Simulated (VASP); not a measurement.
Input of a VASP 6.6.1 run:

The input INCAR:

```
PREC = Accurate ; ENCUT = 500
EDIFF = 1E-6 ; ISMEAR = 0
SIGMA = 0.1 ; LREAL = F
LASPH = T ; NELM = 120
ALGO = Normal ; ISIF = 2
LWAVE = F ; LCHARG = F
GGA = PE ; NBANDS = 40
GGA_COMPAT = F
```

KPOINTS

```
Automatic mesh
0
Gamma
  6 6 1
```

The input POSCAR:

```
Al4B3P
1.0
    3.0238332881      0.0000000000      0.0000000000
   -1.5119166440      2.6187164443      0.0000000000
    0.0000000000      0.0000000000     24.1959572933
Al B P
8 6 2
Direct
    0.6666666667      0.3333333333      0.3597742322
    0.0000000000      0.0000000000      0.7931038386
    0.0000000000      0.0000000000      0.2068961614
    0.0000000000      0.0000000000      0.9307600453
    0.0000000000      0.0000000000      0.0692399547
    0.3333333333      0.6666666667      0.6402257678
    0.3333333333      0.6666666667      0.4528761712
    0.6666666667      0.3333333333      0.5471238288
    0.6666666667      0.3333333333      0.8633871948
    0.3333333333      0.6666666667      0.8614521773
    0.3333333333      0.6666666667      0.1366128052
    0.6666666667      0.3333333333      0.1385478227
    0.3333333333      0.6666666667      0.9995173917
    0.6666666667      0.3333333333      0.0004826083
    0.3333333333      0.6666666667      0.2807081306
    0.6666666667      0.3333333333      0.7192918694
```

Potentials or basis: VASP PAW PBE potentials, release 64 (Al, B, P).

Run with:

```sh
$ cat potpaw_PBE.64/Al/POTCAR potpaw_PBE.64/B/POTCAR potpaw_PBE.64/P/POTCAR > POTCAR
$ mpirun -np 1 vasp_std > vasp.out
```

**Question.** Predict the band gap on the k mesh.

**Answer.** Zero (bands 26 and 27 overlap by 4.00 eV).

**Question.** Predict the largest force.

**Answer.** 0.030 eV/Å.

**Question.** Predict the pressure.

**Answer.** -0.2 GPa.

Forces in eV/Å, atoms in the order of the input:
```
Al   0.000  0.000 -0.015
Al   0.000  0.000  0.008
Al   0.000  0.000 -0.008
Al   0.000  0.000 -0.015
Al   0.000  0.000  0.015
Al   0.000  0.000  0.015
Al   0.000  0.000  0.030
Al   0.000  0.000 -0.030
B    0.000  0.000  0.008
B    0.000  0.000  0.027
B    0.000  0.000 -0.008
B    0.000  0.000 -0.027
B    0.000  0.000 -0.027
B    0.000  0.000  0.027
P    0.000  0.000 -0.008
P    0.000  0.000  0.008
```

Caveat: the k points lie up to 0.40 Å⁻¹ apart, too coarse for converged energies and pressures of a metal.

Cost: the PBE single point behind this (16 atoms in its input) took 2.8 min of wall time on one MPI rank of Intel Xeon (Emerald Rapids). The host was shared with other jobs, which can slow a run.
